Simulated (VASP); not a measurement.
# Ni (P6_3/mmc) in VASP: notebook

The runs below take Ni through single point, relaxation of cell and atoms, with revPBE.

All numbers are computed with VASP 6.6.1; they aren't measurements. Logs are shortened: lines on timing, memory, paths and dates and some standing lists are left out, and cuts for length are marked.

## (1) The cell of the first run

It takes space group P6_3/mmc (No. 194, hexagonal). The conventional cell has a = 2.596 Å, b = 2.596 Å, c = 4.268 Å, α = 90.00°, β = 90.00°, γ = 120.00°. Ni (site symmetry -6m2) has 12 Ni at 2.60 to 2.61 Å within 3.4 Å.

## (2) Single point, revPBE (volume scaled by 1.12)

The input, INCAR:

```
PREC = Accurate
ENCUT = 520
EDIFF = 1E-6
ISMEAR = -1
SIGMA = 0.1
LREAL = F
LASPH = T
NELM = 80
ALGO = Normal
ISIF = 2
LWAVE = F
LCHARG = T
GGA = RE
LELF = T
LVHAR = T
NBANDS = 17
```

The input, KPOINTS:

```
Automatic mesh
0
Gamma
  16 16 9
```

The input, POSCAR:

```
Ni
1.0
    2.5960511882      0.0000000000      0.0000000000
   -1.2980255941      2.2482462785      0.0000000000
    0.0000000000      0.0000000000      4.2677847773
Ni
2
Direct
    0.3333333333      0.6666666667      0.2500000000
    0.6666666667      0.3333333333      0.7500000000
```

Potentials or basis: VASP PAW PBE potentials, release 64 (Ni).

Started as:

```console
$ cat potpaw_PBE.64/Ni/POTCAR > POTCAR
$ mpirun -np 1 vasp_std > vasp.out
```

OUTCAR:

```text
PREC = Accurate
   ENCUT = 520
   EDIFF = 1E-6
   ISMEAR = -1
   LREAL = F
   LASPH = T
   NELM = 80
   ISIF = 2
   GGA = RE

 ion  position               nearest neighbor table
   1  0.333  0.667  0.250-   2 2.61   2 2.61   2 2.61   2 2.61   2 2.61   2 2.61
   2  0.667  0.333  0.750-   1 2.61   1 2.61   1 2.61   1 2.61   1 2.61   1 2.61

  LATTYP: Found a hexagonal cell.
 ALAT       =     2.5960511882
 C/A-ratio  =     1.6439524755

  Lattice vectors:

 A1 = (   2.5960511882,   0.0000000000,   0.0000000000)
 A2 = (  -1.2980255941,   2.2482462785,   0.0000000000)
 A3 = (   0.0000000000,   0.0000000000,   4.2677847773)

Analysis of symmetry for initial positions (statically):
=====================================================================
 Subroutine PRICEL returns:
 Original cell was already a primitive cell.

 Routine SETGRP: Setting up the symmetry group for a
 hexagonal supercell.

 Subroutine GETGRP returns: Found 24 space group operations
 (whereof 12 operations were pure point group operations)
 out of a pool of 24 trial point group operations.

The static configuration has the point symmetry D_3d.
 The point group associated with its full space group is D_6h.

Analysis of symmetry for dynamics (positions and initial velocities):
=====================================================================
 Subroutine PRICEL returns:
 Original cell was already a primitive cell.

 Routine SETGRP: Setting up the symmetry group for a
 hexagonal supercell.

 Subroutine GETGRP returns: Found 24 space group operations
 (whereof 12 operations were pure point group operations)
 out of a pool of 24 trial point group operations.

The dynamic configuration has the point symmetry D_3d.
 The point group associated with its full space group is D_6h.

 Subroutine INISYM returns: Found 24 space group operations
 (whereof 12 operations are pure point group operations),
 and found     1 'primitive' translations

----------------------------------------------------------------------------------------

                                     Primitive cell

  volume of cell :      24.9092

  direct lattice vectors                    reciprocal lattice vectors
     2.596051188  0.000000000  0.000000000     0.385200417  0.222395564  0.000000000
    -1.298025594  2.248246278  0.000000000     0.000000000  0.444791129  0.000000000
     0.000000000  0.000000000  4.267784777     0.000000000  0.000000000  0.234313596
[... 76 lines left out ...]
   ISTART =      0    job   : 0-new  1-cont  2-samecut
   ICHARG =      2    charge: 1-file 2-atom 10-const
   ISPIN  =      1    spin polarized calculation?
   LNONCOLLINEAR =      F non collinear calculations
   LSORBIT =      F    spin-orbit coupling
   LASPH  =      T    aspherical Exc in radial PAW
   ENCUT  =  520.0 eV  38.22 Ry    6.18 a.u.   4.83  4.83  7.94*2*pi/ulx,y,z
   NELM   =     80;   NELMIN=  2; NELMDL= -5     # of ELM steps
   EDIFF  = 0.1E-05   stopping-criterion for ELM
   LREAL  =      F    real-space projection
   EDIFFG = 0.1E-04   stopping-criterion for IOM
   NSW    =      0    number of steps for IOM
   IBRION =     -1    ionic relax: 0-MD 1-quasi-New 2-CG
   NFREE  =      0    steps in history (QN), initial steepest desc. (CG)
   ISIF   =      2    stress and relaxation
   ISYM   =      2    0-nonsym 1-usesym 2-fastsym
   POTIM  = 0.5000    time-step for ionic-motion
   TEBEG  =    0.0;   TEEND  =   0.0 temperature during run
   PSTRESS=    0.0 pullay stress
   NELECT =      20.0000    total number of electrons
   NUPDOWN=      -1.0000    fix difference up-down
   EMIN   =  10.00;   EMAX   =-10.00  energy-range for DOS
   EFERMI =   0.00;   METHOD = LEGACY
   ISMEAR =    -1;   SIGMA  =   0.10  broadening in eV -4-tet -1-fermi 0-gaus
   EFERMI_NEDOS =   21; number of points for ismear=-14 and -15
   IALGO  =     38    algorithm
   IMIX   =      4    mixing-type and parameters
     AMIX     =   0.40;   BMIX     =  1.00
     AMIX_MAG =   1.60;   BMIX_MAG =  1.00
  volume/ion in A,a.u.               =      12.45        84.05
  Fermi-wavevector in a.u.,A,eV,Ry     =   1.521592  2.875392 31.500792  2.315243
  Thomas-Fermi vector in A             =   2.630286
   LORBIT       =      0    0 simple, 1 ext, 2 COOP (PROOUT), +10 PAW based schemes
   GGA     = RE    functional components
   LHFCALC =     F    Hartree Fock is set to
   AEXX    =    0.0000 exact exchange contribution
   IVDW    =     0    specifies the selected vdW correction
   LEPSILON=     F    determine dielectric tensor
   LRPA    =     F    only Hartree local field effects (RPA)
 non-spin polarized calculation
  energy-cutoff  :      520.00
  volume of cell :       24.91
 maximum number of plane-waves:       687
 NGX is ok and might be reduce to    20
   NGX =  9   NGY =  9   NGZ = 15

 number of electron      19.9999990 magnetization

 Free energy of the ion-electron system (eV)
  ---------------------------------------------------
  ext. energy  EPLUGINS =         0.00000000
  ---------------------------------------------------
  free energy    TOTEN  =        -9.92422337 eV

  energy without entropy =       -9.71621125  energy(sigma->0) =       -9.82021731

 E-fermi :   7.5505     XC(G=0): -12.3795

 val. band max:        7.5498731294   @ k =   0.3125   0.2500   0.3333
 cond. band min:       7.5521582899   @ k =   0.3750   0.1875   0.3333
 fundamental gap:      0.0022851605
 Fermi energy:         7.5505120090

 k-point     1 :       0.0000    0.0000    0.0000
  band No.  band energies     occupation
      1      -0.4187      2.00000
      2       3.7953      2.00000
      3       5.9873      2.00000
      4       6.0606      2.00000
      5       6.0606      2.00000
      6       6.2800      1.99999
[... 457 lines left out ...]
      4       5.1473      2.00000
      5       5.8636      2.00000
      6       6.1705      2.00000
[... 9 lines left out ...]
     16      23.4808      0.00000
     17      24.2394      0.00000

 [... further k-points ...]
[... 5 lines left out ...]
  --------------------------------------------------------------------------------------
  -------------------------------------------------------------------------------------
  Total       -2.3781237     -2.3781237     -2.4030007     -0.0000000     -0.0000000      0.0000000
  in kB     -152.9626417   -152.9626417   -154.5627485     -0.0000000     -0.0000000      0.0000000
  external PRESSURE =    -153.4960106 kB  Pullay stress =       0.0000000 kB

 VOLUME and BASIS-vectors are now :
 -----------------------------------------------------------------------------
  energy-cutoff  :      520.00
  volume of cell :       24.91
      direct lattice vectors                 reciprocal lattice vectors
     2.596051188  0.000000000  0.000000000     0.385200417  0.222395564  0.000000000
    -1.298025594  2.248246278  0.000000000     0.000000000  0.444791129  0.000000000
     0.000000000  0.000000000  4.267784777     0.000000000  0.000000000  0.234313596

 POSITION                                       TOTAL-FORCE (eV/Angst)
 -----------------------------------------------------------------------------------
     -0.00000      1.49883      1.06695        -0.000000     -0.000000      0.000000
      1.29803      0.74942      3.20084         0.000000      0.000000      0.000000
 -----------------------------------------------------------------------------------
    total drift:                               -0.000000      0.000000     -0.000000

  FREE ENERGIE OF THE ION-ELECTRON SYSTEM (eV)
  ---------------------------------------------------
  free  energy   TOTEN  =        -9.9242233713 eV

  energy  without entropy=       -9.7162112529  energy(sigma->0) =       -9.82021731
```

OSZICAR:

```text
N       E                     dE             d eps       ncg     rms          rms(c)
DAV:   1     0.883274612324E+02    0.88327E+02   -0.97065E+03  5236   0.166E+03
DAV:   2    -0.887295712963E+01   -0.97200E+02   -0.91388E+02  5119   0.247E+02
DAV:   3    -0.117506597212E+02   -0.28777E+01   -0.27992E+01  5826   0.571E+01
DAV:   4    -0.117833010251E+02   -0.32641E-01   -0.32629E-01  6660   0.521E+00
DAV:   5    -0.117839054020E+02   -0.60438E-03   -0.60436E-03  5971   0.633E-01    0.120E+01
DAV:   6    -0.108766929547E+02    0.90721E+00   -0.11507E+01  5267   0.712E+01    0.994E+00
DAV:   7    -0.994515479992E+01    0.93154E+00   -0.28360E+00  5307   0.316E+01    0.183E+00
DAV:   8    -0.992784163534E+01    0.17313E-01   -0.13498E-02  7249   0.122E+00    0.639E-01
DAV:   9    -0.992420244520E+01    0.36392E-02   -0.13694E-03  7643   0.689E-01    0.106E-01
DAV:  10    -0.992422308135E+01   -0.20636E-04   -0.10826E-04  5503   0.125E-01    0.467E-02
DAV:  11    -0.992422337133E+01   -0.28998E-06   -0.33473E-06  6953   0.186E-02
   1 F= -.99242234E+01 E0= -.98202173E+01  d E =-.208012E+00
```

It took 36 s on 1 thread of AMD EPYC 9R45 (Zen 5), shared host; peak memory 0.13 GiB.

What came out:

```yaml
Free_energy: -9.9242 eV
Pressure: -15.3 GPa
Band_gap_on_the_k_mesh: zero (band 10 reaches 7.60 eV, above the bottom of band 11 at 7.21 eV)
```

Stress tensor (GPa, compression positive):
```
-15.30   0.00   0.00
  0.00 -15.30   0.00
  0.00   0.00 -15.46
```

Levels at points of the mesh, in eV from the Fermi level:
```
           k point  band 8  band 9  band 10  band 11  band 12  band 13
(0.00, 0.00, 0.00)   -0.93   -0.93    -0.15    -0.15     0.01     5.08
(0.50, 0.00, 0.00)   -0.05   -0.01     0.05     1.40     2.96     8.72
```

Caveat: the cell differs from its parent crystal (volume scaled by 1.12); the PAW data sets were made with another functional, which shifts forces and pressure a little; the run has no spin polarisation. Spin polarisation is off, so any magnetic state and its effect on volume and gap are missing.

## (3) Relaxation of cell and atoms, revPBE

This run uses another cell than the first one, of 10.94 Å³/atom, 0.878 times its volume.

The input, INCAR:

```
PREC = Accurate
ENCUT = 600
EDIFF = 1E-6
ISMEAR = -1
SIGMA = 0.1
LREAL = F
LASPH = T
NELM = 60
ALGO = Normal
ISIF = 3
LWAVE = F
LCHARG = F
GGA = RE
IBRION = 2
NSW = 80
EDIFFG = -0.01
```

The input, KPOINTS:

```
regular mesh
0
Gamma
  14 14 8
```

The input, POSCAR:

```
Ni
1.0
    2.4917559660      0.0000000000      0.0000000000
   -1.2458779830      2.1579239666      0.0000000000
    0.0000000000      0.0000000000      4.0690374925
Ni
2
Direct
    0.3333333333      0.6666666667      0.2500000000
    0.6666666667      0.3333333333      0.7500000000
```

Potentials or basis: VASP PAW PBE potentials, release 64 (Ni).

Started as:

```console
$ cat potpaw_PBE.64/Ni/POTCAR > POTCAR
$ mpirun -np 1 vasp_std > vasp.out
```

OUTCAR:

```text
PREC = Accurate
   ENCUT = 600
   EDIFF = 1E-6
   ISMEAR = -1
   LREAL = F
   LASPH = T
   NELM = 60
   ISIF = 3
   GGA = RE
   IBRION = 2
   NSW = 80
   EDIFFG = -0.01

 ion  position               nearest neighbor table
   1  0.333  0.667  0.250-   2 2.49   2 2.49   2 2.49   2 2.49   2 2.49   2 2.49
   2  0.667  0.333  0.750-   1 2.49   1 2.49   1 2.49   1 2.49   1 2.49   1 2.49

  LATTYP: Found a hexagonal cell.
 ALAT       =     2.4917559660
 C/A-ratio  =     1.6330000000

  Lattice vectors:

 A1 = (   2.4917559660,   0.0000000000,   0.0000000000)
 A2 = (  -1.2458779830,   2.1579239666,   0.0000000000)
 A3 = (   0.0000000000,   0.0000000000,   4.0690374925)

Analysis of symmetry for initial positions (statically):
=====================================================================
 Subroutine PRICEL returns:
 Original cell was already a primitive cell.

[... 370 lines left out ...]
  band No.  band energies     occupation
      1       0.2998      2.00000
      2       4.6917      2.00000
      3       7.1821      2.00000
      4       7.2649      2.00000
      5       7.2649      2.00000
      6       7.5283      2.00000
      7       7.5283      2.00000
      8       7.9293      1.99996
      9       7.9293      1.99996
     10       8.8164      1.76313
     11       8.8487      1.68710
     12       8.8487      1.68710
     13      14.8221      0.00000
     14      31.5123      0.00000
[... 377 lines left out ...]
      1       5.7290      2.00000
      2       5.8117      2.00000
      3       5.9269      2.00000
      4       6.1687      2.00000
      5       6.9718      2.00000
      6       7.0512      2.00000
      7       7.7617      1.99999
      8       8.6583      1.94619
      9       8.8007      1.79406
     10       8.8147      1.76670
     11      13.0162      0.00000
     12      13.7709      0.00000
     13      15.4351      0.00000
     14      20.7785      0.00000

 [... further k-points ...]
[... 5 lines left out ...]
  --------------------------------------------------------------------------------------
  -------------------------------------------------------------------------------------
  Total        0.0015773      0.0015773      0.0017235      0.0000000     -0.0000000      0.0000000
  in kB        0.1135321      0.1135321      0.1240490      0.0000000     -0.0000000      0.0000000
  external PRESSURE =       0.1170377 kB  Pullay stress =       0.0000000 kB
[... 17 lines left out ...]
  FREE ENERGIE OF THE ION-ELECTRON SYSTEM (eV)
  ---------------------------------------------------
  free  energy   TOTEN  =       -10.0659823979 eV

  energy  without entropy=       -9.8735169360  energy(sigma->0) =       -9.96974967

 reached required accuracy - stopping structural energy minimisation
```

CONTCAR:

```text
Ni
   1.00000000000000
     2.5008168064292473    0.0000000000000000   -0.0000000000000000
    -1.2504084032146237    2.1657708845915016    0.0000000000000000
     0.0000000000000000    0.0000000000000000    4.1098341470477351
  Ni
     2
Direct
     0.3333333332999970    0.6666666667000030    0.2500000000000000
     0.6666666667000030    0.3333333332999970    0.7500000000000000

  0.00000000E+00  0.00000000E+00  0.00000000E+00
  0.00000000E+00  0.00000000E+00  0.00000000E+00
```

It took 1.8 min on 1 thread of AMD EPYC 9R45 (Zen 5), shared host; peak memory 0.13 GiB.

What came out:

| Quantity | Value |
| --- | --- |
| Free energy | -10.0660 eV |
| Relaxed volume | 11.13 Å³/atom |
| Relaxed cell | a = 2.501 Å, b = 2.501 Å, c = 4.110 Å, α = 90.00°, β = 90.00°, γ = 120.00° |
| Space group after relaxing (to 0.05 Å) | P6_3/mmc (No. 194) |
| Energy gained by relaxing | 2.1 meV/atom |
| Ionic steps | 6 |
| Pressure after relaxing | 0.0 GPa |
| Band gap on the k mesh | zero (band 10 reaches 9.10 eV, above the bottom of band 11 at 8.57 eV) |

The path:
```
step  energy change (eV)  largest force (eV/Å)  pressure (GPa)  volume (Å³)
   1              0.0000                0.0000            3.32        21.88
   2             -0.0010                0.0000           -2.74        22.61
   3             -0.0040                0.0000           -0.05        22.26
   4             -0.0040                0.0000           -0.09        22.27
   5             -0.0041                0.0000           -0.03        22.26
   6             -0.0041                0.0000            0.01        22.26
```

Final structure:
```
Ni
1.0
     2.50082    0.00000    0.00000
    -1.25041    2.16577    0.00000
     0.00000    0.00000    4.10983
Ni
2
Cartesian
  0.0000 1.4438 1.0275
  1.2504 0.7219 3.0824
```

Caveat: the PAW data sets were made with another functional, which shifts forces and pressure a little; the run has no spin polarisation. Spin polarisation is off, so any magnetic state and its effect on volume and gap are missing.
